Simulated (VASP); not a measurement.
Set up this calculation in VASP 6.6.1, as the native input.

```yaml
Task: single point
Functional: PBE
Potentials_or_basis: VASP PAW PBE potentials, release 64 (Co)
Cutoff: 600 eV
k_mesh: 18 × 18 × 18
Occupations: fermi-dirac, width 0.1 eV
Spin: no spin polarisation
Dipole_correction: no
Further_INCAR_settings: ALGO = Normal; EDIFF = 1e-06; NBANDS = 10
```

The structure of Co lies in POSCAR:

```
Co
1.0
    0.0000000000      1.6567853831      1.6567853831
    1.6567853831      0.0000000000      1.6567853831
    1.6567853831      1.6567853831      0.0000000000
Co
1
Direct
    0.0000000000      0.0000000000      0.0000000000
```

This isn't the form of Co at room conditions, which is hcp.

One way to write it, as run:

INCAR

```
PREC     = Accurate       # precision mode
ENCUT    = 600            # plane-wave cutoff, eV
EDIFF    = 1E-6           # SCF threshold, eV
ISMEAR   = -1             # smearing method
SIGMA    = 0.1            # smearing width, eV
LREAL    = False          # projectors in reciprocal space
LASPH    = True           # aspherical terms in the spheres
NELM     = 120            # most SCF steps
ALGO     = Normal         # electronic algorithm
ISIF     = 2              # what is computed and relaxed
LWAVE    = False          # write WAVECAR
LCHARG   = False          # write CHGCAR
GGA      = PE             # functional
NBANDS   = 10             # bands
GGA_COMPAT= False
```

KPOINTS

```
regular mesh
0
Gamma
  18 18 18
```

Potentials or basis: VASP PAW PBE potentials, release 64 (Co).

Run with:

```sh
$ cat potpaw_PBE.64/Co/POTCAR > POTCAR
$ mpirun -np 1 vasp_std > vasp.out
```

It gave:

The pressure is 41.7 GPa. The band gap on the k mesh is zero (an odd number of electrons rules out a gap without spin polarisation).

Caveat: the cell stands under pressure; the run has no spin polarisation.

Run time: 21 s on 1 thread of Intel Xeon 8259CL, on a shared host, peak memory 0.15 GiB.
